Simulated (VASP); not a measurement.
Set up this calculation in VASP 6.6.1, as the native input.

```yaml
Task: single point
Functional: PBE
Potentials_or_basis: VASP PAW PBE potentials, release 64 (Sn_d, C)
Cutoff: 600 eV
k_mesh: 4 × 4 × 4
Occupations: gaussian, width 0.1 eV
Spin: no spin polarisation
Dipole_correction: no
Further_INCAR_settings: ALGO = Normal; EDIFF = 1e-06; NBANDS = 38
```

The structure of Sn4C lies in POSCAR:

```
Sn4C
1.0
   -3.2157718610      3.2157718610      3.2157718610
    3.2157718610     -3.2157718610      3.2157718610
    3.2157718610      3.2157718610     -3.2157718610
Sn C
4 1
Direct
    0.0000000000      0.0000000000      0.6056739849
    0.0000000000      0.6056739849      0.0000000000
    0.6056739849      0.0000000000      0.0000000000
    0.3943260151      0.3943260151      0.3943260151
    0.0000000000      0.0000000000      0.0000000000
```

These files were run (other wordings do the same):

INCAR

```
SYSTEM = Sn4C
PREC = Accurate ; ENCUT = 600
EDIFF = 1E-6 ; ISMEAR = 0
SIGMA = 0.1 ; LREAL = .FALSE.
LASPH = .TRUE. ; NELM = 120
ALGO = Normal ; ISIF = 2
LWAVE = .FALSE. ; LCHARG = .FALSE.
GGA = PE ; NBANDS = 38
GGA_COMPAT = .FALSE.
```

KPOINTS

```
regular mesh
0
G
  4 4 4
  0 0 0
```

Potentials or basis: VASP PAW PBE potentials, release 64 (Sn_d, C).

Command:

```console
$ cat potpaw_PBE.64/Sn_d/POTCAR potpaw_PBE.64/C/POTCAR > POTCAR
$ mpirun -np 1 vasp_std > vasp.out
```

Results of the run:

```yaml
Pressure: 0.0 GPa
Largest_force: 0.019 eV/Å
Band_gap_on_the_k_mesh: zero (bands 30 and 31 overlap by 1.76 eV)
```

Caveat: spin-orbit coupling is left out, which moves the levels of the heavy elements.

Wall time 62 s on 1 thread of Intel Xeon 8481C (shared host), peak memory 0.33 GiB.
